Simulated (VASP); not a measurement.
# ZnPtC6N6 (Fm-3m) in VASP: notebook

Runs on ZnPtC6N6. Level: PBE. Tasks: single point, relaxation of cell and atoms.

All numbers are computed with VASP 6.6.1; they aren't measurements. Logs are shortened: lines on timing, memory, paths and dates and some standing lists are left out, and cuts for length are marked.

**1. The cell of the first run**

The structure is cubic, space group Fm-3m (No. 225). The conventional cell has a = 10.751 Å, b = 10.751 Å, c = 10.751 Å, α = 90.00°, β = 90.00°, γ = 90.00°. Zn (site symmetry m-3m) has 6 C at 2.22 Å within 2.9 Å. Pt (site symmetry m-3m) has 6 N at 1.99 Å within 2.6 Å. C (site symmetry 4mm) has 1 N at 1.17 Å within 1.6 Å. Within 1.6 Å of N (site symmetry 4mm) lie 1 C at 1.17 Å.

**2. Single point, PBE**

The input, INCAR:

```
SYSTEM = ZnPtC6N6
PREC     = Accurate       ! precision mode
ENCUT    = 700            ! plane-wave cutoff, eV
EDIFF    = 1E-6           ! SCF threshold, eV
ISMEAR   = 0              ! smearing method
SIGMA    = 0.02           ! smearing width, eV
LREAL    = .False.        ! projectors in reciprocal space
LASPH    = .True.         ! aspherical terms in the spheres
NELM     = 120            ! most SCF steps
ALGO     = Normal         ! electronic algorithm
ISIF     = 2              ! what is computed and relaxed
LWAVE    = .False.        ! write WAVECAR
LCHARG   = .False.        ! write CHGCAR
GGA      = PE             ! functional
NBANDS   = 55             ! bands
GGA_COMPAT= .False.
```

The input, KPOINTS:

```
Automatic mesh
0
Gamma
  4 4 4
  0 0 0
```

The input, POSCAR:

```
ZnPtC6N6
1.0
    0.0000000000      5.3753788203      5.3753788203
    5.3753788203      0.0000000000      5.3753788203
    5.3753788203      5.3753788203      0.0000000000
Zn Pt C N
1 1 6 6
Direct
    0.0000000000      0.0000000000      0.0000000000
    0.5000000000      0.5000000000      0.5000000000
    0.7933120923      0.2066879077      0.2066879077
    0.2066879077      0.7933120923      0.2066879077
    0.2066879077      0.2066879077      0.7933120923
    0.2066879077      0.7933120923      0.7933120923
    0.7933120923      0.2066879077      0.7933120923
    0.7933120923      0.7933120923      0.2066879077
    0.6847478357      0.3152521643      0.3152521643
    0.3152521643      0.6847478357      0.3152521643
    0.3152521643      0.3152521643      0.6847478357
    0.3152521643      0.6847478357      0.6847478357
    0.6847478357      0.3152521643      0.6847478357
    0.6847478357      0.6847478357      0.3152521643
```

Potentials or basis: VASP PAW PBE potentials, release 64 (Zn, Pt_sv_GW, C, N).

On the command line:

```
$ cat potpaw_PBE.64/Zn/POTCAR potpaw_PBE.64/Pt_sv_GW/POTCAR potpaw_PBE.64/C/POTCAR potpaw_PBE.64/N/POTCAR > POTCAR
$ mpirun -np 1 vasp_std > vasp.out
```

OUTCAR:

```text
SYSTEM = ZnPtC6N6
   PREC = Accurate
   ENCUT = 700
   EDIFF = 1E-6
   ISMEAR = 0
   LREAL = .False.
   LASPH = .True.
   NELM = 120
   ISIF = 2
   GGA = PE

 ion  position               nearest neighbor table
   1  0.000  0.000  0.000-   3 2.22   4 2.22   5 2.22   6 2.22   7 2.22   8 2.22
   2  0.500  0.500  0.500-   9 1.99  10 1.99  11 1.99  12 1.99  13 1.99  14 1.99
   3  0.793  0.207  0.207-   9 1.17   1 2.22
   4  0.207  0.793  0.207-  10 1.17   1 2.22
   5  0.207  0.207  0.793-  11 1.17   1 2.22
   6  0.207  0.793  0.793-  12 1.17   1 2.22
   7  0.793  0.207  0.793-  13 1.17   1 2.22
   8  0.793  0.793  0.207-  14 1.17   1 2.22
   9  0.685  0.315  0.315-   3 1.17   2 1.99
  10  0.315  0.685  0.315-   4 1.17   2 1.99
  11  0.315  0.315  0.685-   5 1.17   2 1.99
  12  0.315  0.685  0.685-   6 1.17   2 1.99
  13  0.685  0.315  0.685-   7 1.17   2 1.99
  14  0.685  0.685  0.315-   8 1.17   2 1.99

  LATTYP: Found a face centered cubic cell.
 ALAT       =    10.7507576406

  Lattice vectors:

 A1 = (   0.0000000000,   5.3753788203,   5.3753788203)
 A2 = (   5.3753788203,   0.0000000000,   5.3753788203)
 A3 = (   5.3753788203,   5.3753788203,   0.0000000000)

Analysis of symmetry for initial positions (statically):
=====================================================================
 Subroutine PRICEL returns:
 Original cell was already a primitive cell.

 Routine SETGRP: Setting up the symmetry group for a
 face centered cubic supercell.

 Subroutine GETGRP returns: Found 48 space group operations
 (whereof 48 operations were pure point group operations)
 out of a pool of 48 trial point group operations.

The static configuration has the point symmetry O_h .

Analysis of symmetry for dynamics (positions and initial velocities):
=====================================================================
 Subroutine PRICEL returns:
 Original cell was already a primitive cell.

 Routine SETGRP: Setting up the symmetry group for a
 face centered cubic supercell.

 Subroutine GETGRP returns: Found 48 space group operations
 (whereof 48 operations were pure point group operations)
 out of a pool of 48 trial point group operations.

The dynamic configuration has the point symmetry O_h .

 Subroutine INISYM returns: Found 48 space group operations
 (whereof 48 operations are pure point group operations),
 and found     1 'primitive' translations

----------------------------------------------------------------------------------------

                                     Primitive cell

  volume of cell :     310.6399

  direct lattice vectors                    reciprocal lattice vectors
     0.000000000  5.375378820  5.375378820    -0.093016700  0.093016700  0.093016700
     5.375378820  0.000000000  5.375378820     0.093016700 -0.093016700  0.093016700
     5.375378820  5.375378820  0.000000000     0.093016700  0.093016700 -0.093016700

  length of vectors
     7.601933631  7.601933631  7.601933631     0.161109651  0.161109651  0.161109651

  position of ions in fractional coordinates (direct lattice)
     0.000000000  0.000000000  0.000000000
     0.500000000  0.500000000  0.500000000
     0.793312092  0.206687908  0.206687908
     0.206687908  0.793312092  0.206687908
     0.206687908  0.206687908  0.793312092
     0.206687908  0.793312092  0.793312092
     0.793312092  0.206687908  0.793312092
     0.793312092  0.793312092  0.206687908
     0.684747836  0.315252164  0.315252164
     0.315252164  0.684747836  0.315252164
     0.315252164  0.315252164  0.684747836
     0.315252164  0.684747836  0.684747836
     0.684747836  0.315252164  0.684747836
     0.684747836  0.684747836  0.315252164

  ion indices of the primitive-cell ions
   primitive index   ion index
                 1           1
                 2           2
                 3           3
                 4           4
                 5           5
                 6           6
                 7           7
                 8           8
                 9           9
                10          10
                11          11
                12          12
                13          13
                14          14

----------------------------------------------------------------------------------------

 KPOINTS: Automatic mesh

Automatic generation of k-mesh.
 Grid dimensions read from file:
 generate k-points for:    4    4    4

 Generating k-lattice:

  Cartesian coordinates                     Fractional coordinates (reciprocal lattice)
    -0.023254175  0.023254175  0.023254175     0.250000000  0.000000000  0.000000000
     0.023254175 -0.023254175  0.023254175     0.000000000  0.250000000  0.000000000
     0.023254175  0.023254175 -0.023254175     0.000000000  0.000000000  0.250000000

  Length of vectors
     0.040277413  0.040277413  0.040277413

  Shift w.r.t. Gamma in fractional coordinates (k-lattice)
     0.000000000  0.000000000  0.000000000

 Subroutine IBZKPT returns following result:
 ===========================================

 Found      8 irreducible k-points:

 Following reciprocal coordinates:
            Coordinates               Weight
  0.000000  0.000000  0.000000      1.000000
  0.250000  0.000000  0.000000      8.000000
  0.500000  0.000000  0.000000      4.000000
  0.250000  0.250000  0.000000      6.000000
  0.500000  0.250000  0.000000     24.000000
 -0.250000  0.250000  0.000000     12.000000
  0.500000  0.500000  0.000000      3.000000
 -0.250000  0.500000  0.250000      6.000000
   k-points           NKPTS =      8   k-points in BZ     NKDIM =      8   number of bands    NBANDS=     55
   number of dos      NEDOS =    301   number of ions     NIONS =     14
   total plane-waves  NPLWV = 343000
   dimension x,y,z NGX =    70 NGY =   70 NGZ =   70
   dimension x,y,z NGXF=   140 NGYF=  140 NGZF=  140
   ions per type =               1   1   6   6
   NGX,Y,Z   is equivalent  to a cutoff of  15.31, 15.31, 15.31 a.u.
   NGXF,Y,Z  is equivalent  to a cutoff of  30.62, 30.62, 30.62 a.u.
 SYSTEM =  ZnPtC6N6
   PREC   = accura    normal or accurate (medium, high low for compatibility)
   ISTART =      0    job   : 0-new  1-cont  2-samecut
   ICHARG =      2    charge: 1-file 2-atom 10-const
   ISPIN  =      1    spin polarized calculation?
   LNONCOLLINEAR =      F non collinear calculations
   LSORBIT =      F    spin-orbit coupling
   LASPH  =      T    aspherical Exc in radial PAW
   ENCUT  =  700.0 eV  51.45 Ry    7.17 a.u.  16.40 16.40 16.40*2*pi/ulx,y,z
   NELM   =    120;   NELMIN=  2; NELMDL= -5     # of ELM steps
   EDIFF  = 0.1E-05   stopping-criterion for ELM
   LREAL  =      F    real-space projection
[... 7 lines left out ...]
   TEBEG  =    0.0;   TEEND  =   0.0 temperature during run
   PSTRESS=    0.0 pullay stress
   NELECT =      84.0000    total number of electrons
   NUPDOWN=      -1.0000    fix difference up-down
   EMIN   =  10.00;   EMAX   =-10.00  energy-range for DOS
   EFERMI =   0.00;   METHOD = LEGACY
   ISMEAR =     0;   SIGMA  =   0.02  broadening in eV -4-tet -1-fermi 0-gaus
   EFERMI_NEDOS =   21; number of points for ismear=-14 and -15
   IALGO  =     38    algorithm
   IMIX   =      4    mixing-type and parameters
     AMIX     =   0.40;   BMIX     =  1.00
     AMIX_MAG =   1.60;   BMIX_MAG =  1.00
  volume/ion in A,a.u.               =      22.19       149.74
  Fermi-wavevector in a.u.,A,eV,Ry     =   1.058641  2.000542 15.248342  1.120722
  Thomas-Fermi vector in A             =   2.193958
   LORBIT       =      0    0 simple, 1 ext, 2 COOP (PROOUT), +10 PAW based schemes
   GGA     = PE    functional components
   LHFCALC =     F    Hartree Fock is set to
   AEXX    =    0.0000 exact exchange contribution
   IVDW    =     0    specifies the selected vdW correction
   LEPSILON=     F    determine dielectric tensor
   LRPA    =     F    only Hartree local field effects (RPA)
 non-spin polarized calculation
 Gauss-broadening in eV      SIGMA  =   0.02
  energy-cutoff  :      700.00
  volume of cell :      310.64
 maximum number of plane-waves:     13116
 NGX is ok and might be reduce to    70
   NGX = 33   NGY = 33   NGZ = 33

 number of electron      84.0000000 magnetization

 Free energy of the ion-electron system (eV)
  ---------------------------------------------------
  ext. energy  EPLUGINS =         0.00000000
  ---------------------------------------------------
  free energy    TOTEN  =      -103.96280964 eV

  energy without entropy =     -103.96280964  energy(sigma->0) =     -103.96280964

 E-fermi :  -2.4436     XC(G=0):  -6.6241

 val. band max:       -2.7578168597   @ k =  -0.2500   0.2500   0.0000
 cond. band min:       0.0270850251   @ k =   0.5000   0.5000   0.0000
 fundamental gap:      2.7849018848
 Fermi energy:        -2.4435929210

 k-point     1 :       0.0000    0.0000    0.0000
  band No.  band energies     occupation
      1    -103.1833      2.00000
      2     -57.2118      2.00000
      3     -57.2118      2.00000
      4     -57.2118      2.00000
      5     -19.8360      2.00000
      6     -19.4880      2.00000
[... 46 lines left out ...]
     53       3.4456      0.00000
     54       3.4456      0.00000

 k-point     2 :       0.2500    0.0000    0.0000
  band No.  band energies     occupation
      1    -103.1833      2.00000
      2     -57.2118      2.00000
      3     -57.2118      2.00000
      4     -57.2118      2.00000
      5     -19.8255      2.00000
      6     -19.4933      2.00000
[... 46 lines left out ...]
     53       3.5312      0.00000
     54       3.6239      0.00000
[... 283 lines left out ...]
     53       3.4641      0.00000
     54       4.2445      0.00000

 k-point     8 :      -0.2500    0.5000    0.2500
  band No.  band energies     occupation
      1    -103.1834      2.00000
      2     -57.2118      2.00000
      3     -57.2118      2.00000
      4     -57.2118      2.00000
      5     -19.8082      2.00000
      6     -19.5143      2.00000
[... 46 lines left out ...]
     53       3.5416      0.00000
     54       4.2652      0.00000
 [bands above 54 left out]

------------------------ aborting loop because EDIFF is reached ----------------------------------------

  FORCE on cell =-STRESS in cart. coord.  units (eV):
  Direction    XX          YY          ZZ          XY          YZ          ZX
  --------------------------------------------------------------------------------------
  -------------------------------------------------------------------------------------
  Total        0.5197363      0.5197363      0.5197363     -0.0000000     -0.0000000      0.0000000
  in kB        2.6806270      2.6806270      2.6806270     -0.0000000     -0.0000000      0.0000000
  external PRESSURE =       2.6806270 kB  Pullay stress =       0.0000000 kB

 VOLUME and BASIS-vectors are now :
 -----------------------------------------------------------------------------
  energy-cutoff  :      700.00
  volume of cell :      310.64
      direct lattice vectors                 reciprocal lattice vectors
     0.000000000  5.375378820  5.375378820    -0.093016700  0.093016700  0.093016700
     5.375378820  0.000000000  5.375378820     0.093016700 -0.093016700  0.093016700
     5.375378820  5.375378820  0.000000000     0.093016700  0.093016700 -0.093016700

 POSITION                                       TOTAL-FORCE (eV/Angst)
 -----------------------------------------------------------------------------------
      0.00000      0.00000      0.00000         0.000000     -0.000000     -0.000000
      5.37538      5.37538      5.37538         0.000000     -0.000000     -0.000000
      2.22205      5.37538      5.37538        -0.346372     -0.000000     -0.000000
      5.37538      2.22205      5.37538         0.000000     -0.346372     -0.000000
      5.37538      5.37538      2.22205         0.000000     -0.000000     -0.346372
      8.52871      5.37538      5.37538         0.346372     -0.000000     -0.000000
      5.37538      8.52871      5.37538         0.000000      0.346372     -0.000000
      5.37538      5.37538      8.52871         0.000000     -0.000000      0.346372
      3.38920      5.37538      5.37538         0.368857     -0.000000     -0.000000
      5.37538      3.38920      5.37538         0.000000      0.368857     -0.000000
      5.37538      5.37538      3.38920         0.000000     -0.000000      0.368857
      7.36156      5.37538      5.37538        -0.368857     -0.000000     -0.000000
      5.37538      7.36156      5.37538         0.000000     -0.368857     -0.000000
      5.37538      5.37538      7.36156         0.000000     -0.000000     -0.368857
 -----------------------------------------------------------------------------------
    total drift:                               -0.000000     -0.000000      0.000000

  FREE ENERGIE OF THE ION-ELECTRON SYSTEM (eV)
  ---------------------------------------------------
  free  energy   TOTEN  =      -103.9628096395 eV

  energy  without entropy=     -103.9628096395  energy(sigma->0) =     -103.96280964
```

Wall time 13 min (1 thread of AMD EPYC 7R43 (Zen 3), shared host); peak memory 0.77 GiB.

What came out:

```yaml
Free_energy: -103.9628 eV
Pressure: 0.3 GPa
Largest_force: 0.369 eV/Å
Band_gap_on_the_k_mesh: 2.78 eV (least direct gap 2.92 eV)
```

Forces in eV/Å, atoms in the order of the input:
```
Zn   0.000  0.000  0.000
Pt   0.000  0.000  0.000
C   -0.346  0.000  0.000
C    0.000 -0.346  0.000
C    0.000  0.000 -0.346
C    0.346  0.000  0.000
C    0.000  0.346  0.000
C    0.000  0.000  0.346
N    0.369  0.000  0.000
N    0.000  0.369  0.000
N    0.000  0.000  0.369
N   -0.369  0.000  0.000
N    0.000 -0.369  0.000
N    0.000  0.000 -0.369
```

Caveat: spin-orbit coupling is left out, which moves the levels of the heavy elements.

**3. Relaxation of cell and atoms, PBE**

The input, INCAR:

```
SYSTEM = ZnPtC6N6
  PREC = Accurate
  ENCUT = 600
  EDIFF = 1E-7
  ISMEAR = 0
  SIGMA = 0.02
  LREAL = .False.
  LASPH = .True.
  NELM = 60
  ALGO = Normal
  ISIF = 3
  LWAVE = .False.
  LCHARG = .False.
  GGA = PE
  IBRION = 2
  NSW = 100
  EDIFFG = -0.01
```

The input, KPOINTS:

```
regular mesh
0
Gamma
  4 4 4
  0 0 0
```

The input, POSCAR:

```
ZnPtC6N6
1.0
    0.0000000000      5.3736636797      5.3736636797
    5.3736636797      0.0000000000      5.3736636797
    5.3736636797      5.3736636797      0.0000000000
Zn Pt C N
1 1 6 6
Direct
    0.0000000000      0.0000000000      0.0000000000
    0.5000000000      0.5000000000      0.5000000000
    0.7934464984      0.2065535016      0.2065535016
    0.2065535016      0.7934464984      0.2065535016
    0.2065535016      0.2065535016      0.7934464984
    0.2065535016      0.7934464984      0.7934464984
    0.7934464984      0.2065535016      0.7934464984
    0.7934464984      0.7934464984      0.2065535016
    0.6848537329      0.3151462671      0.3151462671
    0.3151462671      0.6848537329      0.3151462671
    0.3151462671      0.3151462671      0.6848537329
    0.3151462671      0.6848537329      0.6848537329
    0.6848537329      0.3151462671      0.6848537329
    0.6848537329      0.6848537329      0.3151462671
```

Potentials or basis: VASP PAW PBE potentials, release 64 (Zn, Pt, C, N).

On the command line:

```
$ cat potpaw_PBE.64/Zn/POTCAR potpaw_PBE.64/Pt/POTCAR potpaw_PBE.64/C/POTCAR potpaw_PBE.64/N/POTCAR > POTCAR
$ mpirun -np 1 vasp_std > vasp.out
```

It took 16 min on 1 thread of Intel Xeon 8481C, shared host; peak memory 0.71 GiB.

The run converged. Its results:

| Item | Value |
| --- | --- |
| Free energy | -103.9287 eV |
| Energy gained by relaxing | 0.2 meV/atom |
| Ionic steps | 6 |
| Pressure after relaxing | 0.0 GPa |
| Largest force after relaxing | 0.008 eV/Å |
| Band gap on the k mesh | 2.77 eV (least direct gap 2.91 eV) |

Forces in eV/Å, atoms in the order of the input:
```
Zn   0.000  0.000  0.000
Pt   0.000  0.000  0.000
C   -0.002  0.000  0.000
C    0.000 -0.002  0.000
C    0.000  0.000 -0.002
C    0.002  0.000  0.000
C    0.000  0.002  0.000
C    0.000  0.000  0.002
N    0.008  0.000  0.000
N    0.000  0.008  0.000
N    0.000  0.000  0.008
N   -0.008  0.000  0.000
N    0.000 -0.008  0.000
N    0.000  0.000 -0.008
```

The path:
```tsv
step	energy change (eV)	largest force (eV/Å)	pressure (GPa)	volume (Å³)
1	0.0000	0.3887	0.32	310.34
2	0.3863	3.7352	-3.61	312.34
3	-0.0034	0.0177	-0.05	310.51
4	-0.0034	0.0125	-0.04	310.50
5	-0.0034	0.0198	-0.03	310.50
6	-0.0034	0.0080	0.02	310.32
```

Final structure:
```
CELL_PARAMETERS angstrom
0.00000 5.37353 5.37353
5.37353 0.00000 5.37353
5.37353 5.37353 0.00000
ATOMIC_POSITIONS crystal
Zn 0.00000 0.00000 0.00000
Pt 0.50000 0.50000 0.50000
C 0.79354 0.20646 0.20646
C 0.20646 0.79354 0.20646
C 0.20646 0.20646 0.79354
C 0.20646 0.79354 0.79354
C 0.79354 0.20646 0.79354
C 0.79354 0.79354 0.20646
N 0.68466 0.31534 0.31534
N 0.31534 0.68466 0.31534
N 0.31534 0.31534 0.68466
N 0.31534 0.68466 0.68466
N 0.68466 0.31534 0.68466
N 0.68466 0.68466 0.31534
```

Levels at points of the mesh, in eV from the valence-band top:
| k point | band 34 | band 35 | band 36 | band 37 | band 38 | band 39 | band 40 | band 41 | band 42 | band 43 |
| --- | --- | --- | --- | --- | --- | --- | --- | --- | --- | --- |
| (0.00, 0.00, 0.00) | -1.58 | -1.58 | -1.58 | -0.48 | -0.48 | 3.14 | 3.14 | 5.19 | 5.19 | 5.19 |
| (0.50, 0.00, 0.00) | -1.38 | -1.38 | -1.29 | 0.00 | 0.00 | 2.91 | 2.91 | 4.64 | 4.92 | 4.92 |
| (0.50, 0.50, 0.00) | -1.58 | -1.27 | -1.27 | -0.47 | -0.24 | 2.77 | 3.15 | 5.18 | 5.19 | 5.49 |

Caveat: spin-orbit coupling is left out, which moves the levels of the heavy elements.

**4. Single point, PBE**

The input, INCAR:

```
SYSTEM = ZnPtC6N6
ALGO = Normal
EDIFF = 1E-6
ENCUT = 700
GGA = PE
GGA_COMPAT = .FALSE.
ISIF = 2
ISMEAR = 0
LASPH = .TRUE.
LCHARG = .FALSE.
LREAL = .FALSE.
LWAVE = .FALSE.
NBANDS = 55
NELM = 120
PREC = Accurate
SIGMA = 0.1
```

The input, KPOINTS:

```
k-points
0
G
  4 4 4
  0 0 0
```

POSCAR is that of step 3.

Potentials or basis: VASP PAW PBE potentials, release 64 (Zn, Pt_sv_GW, C, N).

On the command line:

```
$ cat potpaw_PBE.64/Zn/POTCAR potpaw_PBE.64/Pt_sv_GW/POTCAR potpaw_PBE.64/C/POTCAR potpaw_PBE.64/N/POTCAR > POTCAR
$ mpirun -np 1 vasp_std > vasp.out
```

Run time: 6 min. Hardware: 1 thread of AMD EPYC 7R13 (Zen 3), shared host; peak memory 0.8 GiB.

It converged, with:

* Free energy: -103.9625 eV
* Pressure: 0.3 GPa
* Largest force: 0.387 eV/Å
* Band gap on the k mesh: 2.77 eV (least direct gap 2.91 eV)

Forces in eV/Å, atoms in the order of the input:
```
Zn   0.000  0.000  0.000
Pt   0.000  0.000  0.000
C   -0.342  0.000  0.000
C    0.000 -0.342  0.000
C    0.000  0.000 -0.342
C    0.342  0.000  0.000
C    0.000  0.342  0.000
C    0.000  0.000  0.342
N    0.387  0.000  0.000
N    0.000  0.387  0.000
N    0.000  0.000  0.387
N   -0.387  0.000  0.000
N    0.000 -0.387  0.000
N    0.000  0.000 -0.387
```

Levels at points of the mesh, in eV from the valence-band top:
```
           k point  band 39  band 40  band 41  band 42  band 43  band 44  band 45  band 46
(0.00, 0.00, 0.00)    -1.60    -1.60    -0.47    -0.47     3.13     3.13     5.21     5.21
(0.50, 0.00, 0.00)    -1.40    -1.31     0.00     0.00     2.91     2.91     4.66     4.94
(0.50, 0.50, 0.00)    -1.29    -1.29    -0.47    -0.24     2.77     3.14     5.20     5.21
```

Caveat: spin-orbit coupling is left out, which moves the levels of the heavy elements. A k mesh can miss the band edges.

[end of part 1 of 2]
